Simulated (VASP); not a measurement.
Write the native input for VASP 6.6.1 that does the following.

```
Task                   : relaxation of cell and atoms
Functional             : LDA
Potentials or basis    : VASP PAW LDA potentials, release 64 (Mo_sv)
Cutoff                 : 500 eV
k mesh                 : 18 × 18 × 18
Occupations            : gaussian, width 0.1 eV
Spin                   : no spin polarisation
Dipole correction      : no
Further INCAR settings : ALGO = Normal; EDIFF = 1e-07; IBRION = 2; EDIFFG = -0.002; NSW = 100; ISIF = 3
```

The structure of Mo lies in POSCAR:

```
Mo
1.0
   -1.5650000000      1.5650000000      1.5650000000
    1.5650000000     -1.5650000000      1.5650000000
    1.5650000000      1.5650000000     -1.5650000000
Mo
1
Direct
    0.0000000000      0.0000000000      0.0000000000
```

The input as run:

INCAR

```
PREC     = Accurate       # precision mode
ENCUT    = 500            # plane-wave cutoff, eV
EDIFF    = 1E-7           # SCF threshold, eV
ISMEAR   = 0              # smearing method
SIGMA    = 0.1            # smearing width, eV
LREAL    = False          # projectors in reciprocal space
LASPH    = True           # aspherical terms in the spheres
NELM     = 120            # most SCF steps
ALGO     = Normal         # electronic algorithm
ISIF     = 3              # what is computed and relaxed
LWAVE    = False          # write WAVECAR
LCHARG   = False          # write CHGCAR
IBRION   = 2              # ionic algorithm
NSW      = 100            # ionic steps
EDIFFG   = -0.002         # ionic threshold
GGA_COMPAT= False        
NELMIN   = 4
```

KPOINTS

```
regular mesh
0
Gamma
  18 18 18
```

Potentials or basis: VASP PAW LDA potentials, release 64 (Mo_sv).

Run with:

```bash
$ cat potpaw_LDA.64/Mo_sv/POTCAR > POTCAR
$ mpirun -np 1 vasp_std > vasp.out
```

It gave:

```yaml
Relaxed_volume: 15.12 Å³/atom
Relaxed_cell: a = 2.698 Å, b = 2.698 Å, c = 2.698 Å, α = 109.47°, β = 109.47°, γ = 109.47°
Space_group_after_relaxing_to_0.1_Å: Im-3m (No. 229)
Energy_gained_by_relaxing: 2.6 meV/atom
Ionic_steps: 4
Pressure_after_relaxing: 0.0 GPa
Band_gap_on_the_k_mesh: zero (bands 7 and 8 overlap by 5.64 eV)
```

Run time: 48 s on 1 thread of Intel Xeon 8481C (shared host), peak memory 0.15 GiB.
